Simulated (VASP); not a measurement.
A run of VASP 6.6.1 is set up as follows.

INCAR

```
SYSTEM = Ca8O
PREC = Accurate ; ENCUT = 520
EDIFF = 1E-6 ; ISMEAR = 0
SIGMA = 0.1 ; LREAL = .FALSE.
LASPH = .TRUE. ; NELM = 80
ALGO = Normal ; ISIF = 2
LWAVE = .FALSE. ; LCHARG = .FALSE.
LDIPOL = .TRUE. ; IDIPOL = 3
DIPOL = 0.5 0.5 0.309 ; GGA = PE
IBRION = 2 ; NSW = 36
EDIFFG = -0.025 ; KPAR = 4
```

The input KPOINTS:

```
Automatic mesh
0
G
  4 4 1
  0 0 0
```

POSCAR

```
Ca8O
1.0
    7.8132359319      0.0000000000      0.0000000000
    0.0000000000      7.8132359319      0.0000000000
    0.0000000000      0.0000000000     18.1093934181
Ca O
8 1
Selective dynamics
Direct
    0.2500000000      0.2500000000      0.2208798444  F F F
    0.2500000000      0.7500000000      0.2208798444  F F F
    0.7500000000      0.2500000000      0.2208798444  F F F
    0.7500000000      0.7500000000      0.2208798444  F F F
    0.0000000000      0.0000000000      0.3649704474  F F F
    0.0000000000      0.5000000000      0.3649704474  F F F
    0.5000000000      0.0000000000      0.3649704474  F F F
    0.5000000000      0.5000000000      0.3649704474  F F F
    0.0625000000      0.1875000000      0.4411739937  F F T
```

Potentials or basis: VASP PAW PBE potentials, release 64 (Ca_sv, O).

Launch:

```console
$ cat potpaw_PBE.64/Ca_sv/POTCAR potpaw_PBE.64/O/POTCAR > POTCAR
$ mpirun -np 4 vasp_std > vasp.out
```

Predict the energy gained by relaxing.

28.1 meV/atom.

What does it give for the band gap on the k mesh?

Zero (bands 43 and 44 overlap by 0.40 eV).

Step by step:
| step | energy change (eV) | largest force on free atoms (eV/Å) | pressure (GPa) |
| --- | --- | --- | --- |
| 1 | 0.0000 | 1.6800 | -0.42 |
| 2 | -0.1199 | 1.2693 | -0.36 |
| 3 | -0.2526 | 0.0185 | -0.17 |

The PBE relaxation behind this (9 atoms in its input) needed 13 min on 4 MPI ranks of Intel Xeon 6975P-C (Granite Rapids). The host was shared with other jobs, which can slow a run.
